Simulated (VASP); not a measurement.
Write the native input for VASP 6.6.1 that does the following.

```yaml
Task: electric field gradients
Functional: PBE
Potentials_or_basis: VASP PAW PBE potentials, release 64 (Zn, S)
Cutoff: 400 eV
k_mesh: 8 × 8 × 8
Occupations: fermi-dirac, width 0.01 eV
Spin: no spin polarisation
Dipole_correction: no
Further_INCAR_settings: ALGO = Normal; EDIFF = 1e-08; NBANDS = 16
```

The structure of ZnS lies in POSCAR:

```
ZnS
1.0
    0.0000000000      2.6235105000      2.7046500000
    2.6235105000      0.0000000000      2.7046500000
    2.6235105000      2.6235105000      0.0000000000
Zn S
1 1
Direct
    0.0000000000      0.0000000000      0.0000000000
    0.7500000000      0.7500000000      0.7500000000
```

This cell differs from its parent crystal: equal xx and yy strain of -3 %.

The input as run:

INCAR

```
SYSTEM = ZnS
PREC = Accurate
ENCUT = 400
EDIFF = 1E-8
ISMEAR = -1
SIGMA = 0.01
LREAL = .False.
LASPH = .True.
NELM = 120
ALGO = Normal
ISIF = 2
LWAVE = .False.
LCHARG = .False.
GGA = PE
LEFG = .True.
NBANDS = 16
GGA_COMPAT = .False.
```

KPOINTS

```
regular mesh
0
Gamma
  8 8 8
  0 0 0
```

Potentials or basis: VASP PAW PBE potentials, release 64 (Zn, S).

The run is started by

```bash
$ cat potpaw_PBE.64/Zn/POTCAR potpaw_PBE.64/S/POTCAR > POTCAR
$ mpirun -np 1 vasp_std > vasp.out
```

Results of the run:

```yaml
Pressure: 6.5 GPa
Band_gap_on_the_k_mesh: 2.33 eV
Largest_electric_field_gradient_by_atom: Zn -5.7; S +6.5 V/Å²
```

Caveat: the cell differs from its parent crystal (equal xx and yy strain of -3 %); the cell stands under pressure; without QUAD_EFG the Cq values of the log hold for a quadrupole moment of 1 mb, not for the nuclei.

Run time: 32 s on 1 thread of AMD EPYC 7R32 (Zen 2) (shared host), peak memory 0.13 GiB.
